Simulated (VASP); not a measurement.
# BeTe4: single point with PBE

Crystal: BeTe4.

```xyz
5
Lattice="4.2474 0.0000 0.0000 0.0000 4.2474 0.0000 0.0000 0.0000 8.5657" Properties=species:S:1:pos:R:3 pbc="T T T"
Be    0.0000    0.0000    0.0000
Te    0.0000    2.1237    1.2423
Te    2.1237    0.0000    7.3234
Te    2.1237    2.1237    4.2829
Te    0.0000    0.0000    4.2829
```

```json
{
  "Program": "VASP 6.6.1",
  "Task": "single point",
  "Functional": "PBE",
  "Potentials or basis": "VASP PAW PBE potentials, release 64 (Be, Te)",
  "Cutoff": "600 eV",
  "k mesh": "4 × 4 × 2",
  "Occupations": "gaussian, width 0.2 eV",
  "Spin": "no spin polarisation"
}
```

- Pressure: 0.4 GPa
- Largest force: 0.040 eV/Å
- Band gap on the k mesh: zero (bands 13 and 14 overlap by 1.28 eV)

Forces on the atoms (eV/Å):
```
Be   0.000  0.000  0.000
Te   0.000  0.000  0.040
Te   0.000  0.000 -0.040
Te   0.000  0.000  0.000
Te   0.000  0.000  0.000
```

Stress tensor (GPa, compression positive):
```
 0.71  0.00  0.00
 0.00  0.71  0.00
 0.00  0.00 -0.13
```

Levels at points of the mesh, in eV from the Fermi level:
| k point | band 10 | band 11 | band 12 | band 13 | band 14 | band 15 | band 16 | band 17 |
| --- | --- | --- | --- | --- | --- | --- | --- | --- |
| (0.00, 0.00, 0.00) | -2.32 | -0.04 | -0.04 | 0.33 | 0.52 | 2.13 | 2.73 | 3.00 |
| (0.50, 0.00, 0.00) | -1.42 | -1.34 | -1.32 | -1.03 | -0.38 | -0.34 | -0.06 | 2.96 |
| (0.50, 0.50, 0.00) | -2.60 | -1.95 | -1.95 | -0.62 | 0.41 | 4.51 | 4.51 | 4.70 |
| (0.00, 0.00, 0.50) | -1.18 | -0.81 | 0.14 | 0.14 | 0.34 | 2.52 | 2.92 | 2.96 |
| (0.50, 0.00, 0.50) | -1.87 | -1.47 | -1.19 | -1.07 | -0.08 | 0.61 | 0.81 | 2.68 |
| (0.50, 0.50, 0.50) | -1.83 | -1.83 | -1.41 | -0.99 | -0.95 | 3.14 | 3.14 | 4.93 |

Wall time 53 s on 1 thread of Intel Xeon 8481C, with other jobs on the host, peak memory 0.28 GiB.

Caveat: the k points lie up to 0.37 Å⁻¹ apart, too coarse for converged energies and pressures of a metal; spin-orbit coupling is left out, which moves the levels of the heavy elements; this functional lacks dispersion, which binds layers or chains, so the pressure and a relaxed spacing across them are unreliable.
